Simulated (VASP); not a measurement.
# AlCu3 in VASP: further runs, part 2 of 2

VASP 6.6.1. Earlier steps stand in the parts before.

### 3 Single point, PBEsol (12.75 Å³/atom)

This run uses another cell than the first one, of 12.75 Å³/atom.

INCAR

```
SYSTEM = AlCu3
PREC = Accurate
ENCUT = 520
EDIFF = 1E-6
ISMEAR = -1
SIGMA = 0.05
LREAL = .False.
LASPH = .True.
NELM = 60
ALGO = Normal
ISIF = 2
LWAVE = .False.
LCHARG = .False.
GGA = PS
NBANDS = 26
```

KPOINTS

```
Automatic mesh
0
Gamma
  7 7 7
  0 0 0
```

POSCAR

```
AlCu3
1.0
    3.7087158927      0.0000000000      0.0000000000
    0.0000000000      3.7087158927      0.0000000000
    0.0000000000      0.0000000000      3.7087158927
Cu Al
3 1
Direct
    0.0000000000      0.5000000000      0.5000000000
    0.5000000000      0.0000000000      0.5000000000
    0.5000000000      0.5000000000      0.0000000000
    0.0000000000      0.0000000000      0.0000000000
```

Potentials or basis: VASP PAW PBE potentials, release 64 (Cu, Al).

Launch:

```
cat potpaw_PBE.64/Cu/POTCAR potpaw_PBE.64/Al/POTCAR > POTCAR
mpirun -np 1 vasp_std > vasp.out
```

OUTCAR:

```text
SYSTEM = AlCu3
   PREC = Accurate
   ENCUT = 520
   EDIFF = 1E-6
   ISMEAR = -1
   LREAL = .False.
   LASPH = .True.
   NELM = 60
   ISIF = 2
   GGA = PS

 ion  position               nearest neighbor table
   1  0.000  0.500  0.500-   2 2.62   3 2.62   4 2.62   3 2.62   4 2.62   2 2.62   4 2.62   4 2.62
                             2 2.62   3 2.62   3 2.62   2 2.62
   2  0.500  0.000  0.500-   1 2.62   3 2.62   4 2.62   3 2.62   4 2.62   1 2.62   3 2.62   3 2.62
                             1 2.62   4 2.62   4 2.62   1 2.62
   3  0.500  0.500  0.000-   1 2.62   2 2.62   4 2.62   1 2.62   2 2.62   2 2.62   4 2.62   2 2.62
                             1 2.62   4 2.62   1 2.62   4 2.62
   4  0.000  0.000  0.000-   1 2.62   2 2.62   3 2.62   1 2.62   2 2.62   1 2.62   3 2.62   1 2.62
                             2 2.62   3 2.62   2 2.62   3 2.62

  LATTYP: Found a simple cubic cell.
 ALAT       =     3.7087158927

  Lattice vectors:

 A1 = (   3.7087158927,   0.0000000000,   0.0000000000)
 A2 = (   0.0000000000,   3.7087158927,   0.0000000000)
 A3 = (   0.0000000000,   0.0000000000,   3.7087158927)

Analysis of symmetry for initial positions (statically):
=====================================================================
 Subroutine PRICEL returns:
 Original cell was already a primitive cell.

 Routine SETGRP: Setting up the symmetry group for a
 simple cubic supercell.

 Subroutine GETGRP returns: Found 48 space group operations
 (whereof 48 operations were pure point group operations)
 out of a pool of 48 trial point group operations.

The static configuration has the point symmetry O_h .

Analysis of symmetry for dynamics (positions and initial velocities):
=====================================================================
 Subroutine PRICEL returns:
 Original cell was already a primitive cell.

 Routine SETGRP: Setting up the symmetry group for a
 simple cubic supercell.

 Subroutine GETGRP returns: Found 48 space group operations
 (whereof 48 operations were pure point group operations)
 out of a pool of 48 trial point group operations.

The dynamic configuration has the point symmetry O_h .

 Subroutine INISYM returns: Found 48 space group operations
 (whereof 48 operations are pure point group operations),
 and found     1 'primitive' translations

----------------------------------------------------------------------------------------

                                     Primitive cell

  volume of cell :      51.0118

  direct lattice vectors                    reciprocal lattice vectors
     3.708715893  0.000000000  0.000000000     0.269635105  0.000000000  0.000000000
     0.000000000  3.708715893  0.000000000     0.000000000  0.269635105  0.000000000
     0.000000000  0.000000000  3.708715893     0.000000000  0.000000000  0.269635105

  length of vectors
     3.708715893  3.708715893  3.708715893     0.269635105  0.269635105  0.269635105

  position of ions in fractional coordinates (direct lattice)
     0.000000000  0.500000000  0.500000000
     0.500000000  0.000000000  0.500000000
     0.500000000  0.500000000  0.000000000
     0.000000000  0.000000000  0.000000000

  ion indices of the primitive-cell ions
   primitive index   ion index
                 1           1
[... 25 lines left out ...]
 Subroutine IBZKPT returns following result:
 ===========================================

 Found     20 irreducible k-points:

 Following reciprocal coordinates:
            Coordinates               Weight
  0.000000  0.000000  0.000000      1.000000
  0.142857  0.000000  0.000000      6.000000
  0.285714  0.000000  0.000000      6.000000
  0.428571  0.000000  0.000000      6.000000
  0.142857  0.142857  0.000000     12.000000
  0.285714  0.142857  0.000000     24.000000
[... 12 lines left out ...]
  0.428571  0.428571  0.285714     24.000000
  0.428571  0.428571  0.428571      8.000000
   k-points           NKPTS =     20   k-points in BZ     NKDIM =     20   number of bands    NBANDS=     26
   number of dos      NEDOS =    301   number of ions     NIONS =      4
   total plane-waves  NPLWV =  21952
   dimension x,y,z NGX =    28 NGY =   28 NGZ =   28
   dimension x,y,z NGXF=    56 NGYF=   56 NGZF=   56
   ions per type =               3   1
   NGX,Y,Z   is equivalent  to a cutoff of  12.55, 12.55, 12.55 a.u.
   NGXF,Y,Z  is equivalent  to a cutoff of  25.10, 25.10, 25.10 a.u.
 SYSTEM =  AlCu3
   PREC   = accura    normal or accurate (medium, high low for compatibility)
   ISTART =      0    job   : 0-new  1-cont  2-samecut
   ICHARG =      2    charge: 1-file 2-atom 10-const
   ISPIN  =      1    spin polarized calculation?
   LNONCOLLINEAR =      F non collinear calculations
   LSORBIT =      F    spin-orbit coupling
   LASPH  =      T    aspherical Exc in radial PAW
   ENCUT  =  520.0 eV  38.22 Ry    6.18 a.u.   6.90  6.90  6.90*2*pi/ulx,y,z
   NELM   =     60;   NELMIN=  2; NELMDL= -5     # of ELM steps
   EDIFF  = 0.1E-05   stopping-criterion for ELM
   LREAL  =      F    real-space projection
   EDIFFG = 0.1E-04   stopping-criterion for IOM
   NSW    =      0    number of steps for IOM
   IBRION =     -1    ionic relax: 0-MD 1-quasi-New 2-CG
   NFREE  =      0    steps in history (QN), initial steepest desc. (CG)
   ISIF   =      2    stress and relaxation
   ISYM   =      2    0-nonsym 1-usesym 2-fastsym
   POTIM  = 0.5000    time-step for ionic-motion
   TEBEG  =    0.0;   TEEND  =   0.0 temperature during run
   PSTRESS=    0.0 pullay stress
   NELECT =      36.0000    total number of electrons
   NUPDOWN=      -1.0000    fix difference up-down
   EMIN   =  10.00;   EMAX   =-10.00  energy-range for DOS
   EFERMI =   0.00;   METHOD = LEGACY
   ISMEAR =    -1;   SIGMA  =   0.05  broadening in eV -4-tet -1-fermi 0-gaus
   EFERMI_NEDOS =   21; number of points for ismear=-14 and -15
   IALGO  =     38    algorithm
   IMIX   =      4    mixing-type and parameters
     AMIX     =   0.40;   BMIX     =  1.00
     AMIX_MAG =   1.60;   BMIX_MAG =  1.00
  volume/ion in A,a.u.               =      12.75        86.06
  Fermi-wavevector in a.u.,A,eV,Ry     =   1.457534  2.754340 28.904299  2.124406
  Thomas-Fermi vector in A             =   2.574324
   LORBIT       =      0    0 simple, 1 ext, 2 COOP (PROOUT), +10 PAW based schemes
   GGA     = PS    functional components
   LHFCALC =     F    Hartree Fock is set to
   AEXX    =    0.0000 exact exchange contribution
   IVDW    =     0    specifies the selected vdW correction
   LEPSILON=     F    determine dielectric tensor
   LRPA    =     F    only Hartree local field effects (RPA)
 non-spin polarized calculation
  energy-cutoff  :      520.00
  volume of cell :       51.01
 maximum number of plane-waves:      1388
 NGX is ok and might be reduce to    28
   NGX = 13   NGY = 13   NGZ = 13

 number of electron      36.0000100 magnetization

 Free energy of the ion-electron system (eV)
  ---------------------------------------------------
  ext. energy  EPLUGINS =         0.00000000
  ---------------------------------------------------
  free energy    TOTEN  =       -17.74135357 eV

  energy without entropy =      -17.73719433  energy(sigma->0) =      -17.73927395

 E-fermi :   7.8986     XC(G=0): -12.1703

 val. band max:        7.6369984231   @ k =   0.0000   0.0000   0.0000
 cond. band min:       7.9664059940   @ k =   0.2857   0.1429   0.0000
 fundamental gap:      0.3294075709
 Fermi energy:         7.8986082573

 k-point     1 :       0.0000    0.0000    0.0000
  band No.  band energies     occupation
      1      -2.3922      2.00000
      2       2.7977      2.00000
      3       3.3281      2.00000
      4       3.3281      2.00000
      5       3.5772      2.00000
      6       3.5772      2.00000
[... 569 lines left out ...]
     25      22.4773      0.00000
     26      23.6410      0.00000

------------------------ aborting loop because EDIFF is reached ----------------------------------------

  FORCE on cell =-STRESS in cart. coord.  units (eV):
  Direction    XX          YY          ZZ          XY          YZ          ZX
  --------------------------------------------------------------------------------------
  -------------------------------------------------------------------------------------
  Total       -2.4162321     -2.4162321     -2.4162321     -0.0000000      0.0000000     -0.0000000
  in kB      -75.8889479    -75.8889479    -75.8889479     -0.0000000      0.0000000     -0.0000000
  external PRESSURE =     -75.8889479 kB  Pullay stress =       0.0000000 kB

 VOLUME and BASIS-vectors are now :
 -----------------------------------------------------------------------------
  energy-cutoff  :      520.00
  volume of cell :       51.01
      direct lattice vectors                 reciprocal lattice vectors
     3.708715893  0.000000000  0.000000000     0.269635105  0.000000000  0.000000000
     0.000000000  3.708715893  0.000000000     0.000000000  0.269635105  0.000000000
     0.000000000  0.000000000  3.708715893     0.000000000  0.000000000  0.269635105

 POSITION                                       TOTAL-FORCE (eV/Angst)
 -----------------------------------------------------------------------------------
      0.00000      1.85436      1.85436         0.000000      0.000000      0.000000
      1.85436      0.00000      1.85436         0.000000      0.000000      0.000000
      1.85436      1.85436      0.00000         0.000000      0.000000      0.000000
      0.00000      0.00000      0.00000         0.000000      0.000000      0.000000
 -----------------------------------------------------------------------------------
    total drift:                                0.000000      0.000000      0.000000

  FREE ENERGIE OF THE ION-ELECTRON SYSTEM (eV)
  ---------------------------------------------------
  free  energy   TOTEN  =       -17.7413535722 eV

  energy  without entropy=      -17.7371943296  energy(sigma->0) =      -17.73927395
```

OSZICAR:

```text
N       E                     dE             d eps       ncg     rms          rms(c)
DAV:   1     0.247926251633E+03    0.24793E+03   -0.15408E+04  1056   0.213E+03
DAV:   2    -0.367869665442E+01   -0.25160E+03   -0.24039E+03  1040   0.347E+02
DAV:   3    -0.218984379844E+02   -0.18220E+02   -0.17365E+02  1160   0.131E+02
DAV:   4    -0.223130235138E+02   -0.41459E+00   -0.41322E+00  1538   0.231E+01
DAV:   5    -0.223205626486E+02   -0.75391E-02   -0.75384E-02  1628   0.234E+00    0.180E+01
DAV:   6    -0.215697772806E+02    0.75079E+00   -0.49136E+01  1224   0.170E+02    0.125E+01
DAV:   7    -0.177934845832E+02    0.37763E+01   -0.12358E+01  1266   0.799E+01    0.107E+00
DAV:   8    -0.177718034123E+02    0.21681E-01   -0.58536E-01  1482   0.124E+01    0.132E+00
DAV:   9    -0.177413957537E+02    0.30408E-01   -0.69235E-02  1402   0.566E+00    0.101E-01
DAV:  10    -0.177415818373E+02   -0.18608E-03   -0.24375E-03  1528   0.717E-01    0.120E-01
DAV:  11    -0.177413534167E+02    0.22842E-03   -0.75332E-04  1362   0.623E-01    0.157E-02
DAV:  12    -0.177413533276E+02    0.89125E-07   -0.53276E-05  1466   0.115E-01    0.358E-03
DAV:  13    -0.177413535722E+02   -0.24461E-06   -0.19491E-06   836   0.249E-02
   1 F= -.17741354E+02 E0= -.17739274E+02  d E =-.415924E-02
```

It took 40 s on 1 thread of Intel Xeon 8259CL, shared host; peak memory 0.16 GiB.

Results:

- Free energy: -17.7414 eV
- Pressure: -7.6 GPa
- Band gap on the k mesh: zero (bands 18 and 19 overlap by 4.33 eV)

Caveat: the cell stands under tension; the PAW data sets were made with another functional, which shifts forces and pressure a little.

### 4 Single point, PBEsol (atoms moved at random)

INCAR

```
ALGO     = Fast           # electronic algorithm
EDIFF    = 1E-7           # SCF threshold, eV
ENCUT    = 520            # plane-wave cutoff, eV
GGA      = PS             # functional
ISIF     = 2              # what is computed and relaxed
ISMEAR   = -1             # smearing method
LASPH    = T              # aspherical terms in the spheres
LCHARG   = T              # write CHGCAR
LELF     = T              # ELF
LREAL    = F              # projectors in reciprocal space
LVHAR    = T            
LWAVE    = F              # write WAVECAR
NBANDS   = 26             # bands
NELM     = 60             # most SCF steps
PREC     = Accurate       # precision mode
SIGMA    = 0.05           # smearing width, eV
```

KPOINTS

```
k-points
0
Gamma
  7 7 7
```

POSCAR

```
AlCu3
1.0
    3.6373766700      0.0000000000      0.0000000000
    0.0000000000      3.6373766700      0.0000000000
    0.0000000000      0.0000000000      3.6373766700
Cu Al
3 1
Direct
   -0.0037810000      0.4912640000      0.5129740000
    0.5100850000      0.0043940000      0.5114040000
    0.5062230000      0.5006440000      0.0078110000
   -0.0013230000      0.0033000000      0.0001780000
```

Launch:

```
cat potpaw_PBE.64/Cu/POTCAR potpaw_PBE.64/Al/POTCAR > POTCAR
mpirun -np 1 vasp_std > vasp.out
```

Run time: 6.6 min. Hardware: 1 thread of Intel Xeon 8259CL, shared host; peak memory 0.29 GiB.

Results (log left out):

- Free energy: -17.7906 eV
- Pressure: 0.1 GPa
- Largest force: 0.464 eV/Å
- Band gap on the k mesh: zero (bands 18 and 19 overlap by 4.59 eV)

Forces on the atoms (eV/Å):
```
Cu   0.277  0.300 -0.220
Cu  -0.303 -0.196 -0.183
Cu  -0.210  0.080  0.091
Al   0.236 -0.185  0.312
```

Stress tensor (GPa, compression positive):
```
 0.13  0.14  0.06
 0.14  0.16 -0.11
 0.06 -0.11  0.11
```

Levels at points of the mesh, in eV from the Fermi level:
```
           k point  band 14  band 15  band 16  band 17  band 18  band 19  band 20  band 21  band 22  band 23
(0.00, 0.00, 0.00)    -2.12    -2.12    -2.12    -0.35    -0.35    -0.34     4.32     4.32     5.03    10.46
```

Caveat: the cell differs from its parent crystal (atoms moved at random); the PAW data sets were made with another functional, which shifts forces and pressure a little.

### 5 Summary

| cell | gap on the mesh (eV) | pressure (GPa) |
| --- | --- | --- |
| a = 3.685 Å, 4 atoms, atomic positions A | none | -5.6 |
| a = 3.709 Å, 4 atoms, atomic positions A | none | -7.6 |
| a = 3.637 Å, 4 atoms, atomic positions B | none | 0.1 |

Alike in all rows: task single point; level PBEsol; potentials or basis VASP PAW PBE potentials, release 64 (Cu, Al); no spin polarisation; k mesh 7 × 7 × 7; cutoff (eV) 520; smearing fermi-dirac 0.05 eV.

Caveats: the PAW data sets were made with another functional, which shifts forces and pressure a little; the cell stands under tension (at least some runs).

Total energies depend on the potentials used, so only differences within one code and one set of settings carry meaning.
